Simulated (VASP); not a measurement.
Set up this calculation in VASP 6.6.1, as the native input.

| Quantity | Value |
| --- | --- |
| Task | single point |
| Functional | LDA |
| Potentials or basis | VASP PAW LDA potentials, release 64 (Zr_sv, O) |
| Cutoff | 600 eV |
| k mesh | 6 × 6 × 6 |
| Occupations | gaussian, width 0.02 eV |
| Spin | no spin polarisation |
| Dipole correction | no |
| Further INCAR settings | ALGO = Normal; EDIFF = 1e-06; NBANDS = 33 |

The structure of ZrO2 lies in POSCAR:

```
ZrO2
1.0
    3.5574804762      0.0000000000      0.0000000000
    0.0000000000      3.5574804762      0.0000000000
    0.0000000000      0.0000000000      5.1104232359
Zr O
2 4
Direct
    0.0000000000      0.0000000000      0.0000000000
    0.5000000000      0.5000000000      0.5000000000
    0.0000000000      0.5000000000      0.2071405940
    0.0000000000      0.5000000000      0.7071405940
    0.5000000000      0.0000000000      0.2928594060
    0.5000000000      0.0000000000      0.7928594060
```

One way to write it, as run:

INCAR

```
ALGO = Normal
EDIFF = 1E-6
ENCUT = 600
GGA_COMPAT = F
ISIF = 2
ISMEAR = 0
LASPH = T
LCHARG = T
LELF = T
LREAL = F
LVHAR = T
LWAVE = F
NBANDS = 33
NELM = 120
PREC = Accurate
SIGMA = 0.02
```

KPOINTS

```
k-points
0
Gamma
  6 6 6
```

Potentials or basis: VASP PAW LDA potentials, release 64 (Zr_sv, O).

Run with:

```console
$ cat potpaw_LDA.64/Zr_sv/POTCAR potpaw_LDA.64/O/POTCAR > POTCAR
$ mpirun -np 1 vasp_std > vasp.out
```

It gave:

```json
{
 "Pressure": "0.6 GPa",
 "Largest force": "0.029 eV/Å",
 "Band gap on the k mesh": "3.96 eV (least direct gap 4.08 eV)"
}
```

Run time: 110 s on 1 thread of Intel Xeon 8259CL, with other jobs on the host, peak memory 0.18 GiB.
